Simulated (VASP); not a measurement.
Set up this calculation in VASP 6.6.1, as the native input.

- Task: relaxation of cell and atoms
- Functional: PBE
- Potentials or basis: VASP PAW PBE potentials, release 64 (Ga_d, P, N)
- Cutoff: 600 eV
- k mesh: 6 × 6 × 6
- Occupations: gaussian, width 0.1 eV
- Spin: no spin polarisation
- Dipole correction: no
- Further INCAR settings: ALGO = Normal; EDIFF = 1e-07; IBRION = 2; EDIFFG = -0.04; NSW = 90; ISIF = 3

The structure of Ga2PN lies in POSCAR:

```
Ga2PN
1.0
   -2.0604019600      2.0604019600      3.6145140500
    2.0604019600     -2.0604019600      3.6145140500
    2.0604019600      2.0604019600     -3.6145140500
Ga P N
2 1 1
Direct
    0.2500000000      0.7500000000      0.5000000000
    0.7500000000      0.2500000000      0.5000000000
    0.5000000000      0.5000000000      0.0000000000
    0.0000000000      0.0000000000      0.0000000000
```

One way to write it, as run:

INCAR

```
SYSTEM = Ga2PN
  ALGO = Normal
  EDIFF = 1E-7
  EDIFFG = -0.04
  ENCUT = 600
  GGA = PE
  GGA_COMPAT = .FALSE.
  IBRION = 2
  ISIF = 3
  ISMEAR = 0
  LASPH = .TRUE.
  LCHARG = .FALSE.
  LREAL = .FALSE.
  LWAVE = .FALSE.
  NELM = 120
  NELMIN = 4
  NSW = 90
  PREC = Accurate
  SIGMA = 0.1
```

KPOINTS

```
k-points
0
G
  6 6 6
  0 0 0
```

Potentials or basis: VASP PAW PBE potentials, release 64 (Ga_d, P, N).

The run is started by

```bash
$ cat potpaw_PBE.64/Ga_d/POTCAR potpaw_PBE.64/P/POTCAR potpaw_PBE.64/N/POTCAR > POTCAR
$ mpirun -np 1 vasp_std > vasp.out
```

It gave:

The relaxed volume is 13.81 Å³/atom. The relaxed cell is a = 4.324 Å, b = 4.324 Å, c = 4.324 Å, α = 122.09°, β = 122.09°, γ = 86.42° and the space group after relaxing (to 0.05 Å) is I4/mmm (No. 139). The energy gained by relaxing is 89.7 meV/atom. The ionic steps are 8. The pressure after relaxing is 0.0 GPa.

Run time: 6.1 min on 1 thread of Intel(R) Xeon(R) Platinum 8488C (Sapphire Rapids), on a shared host, peak memory 0.27 GiB.
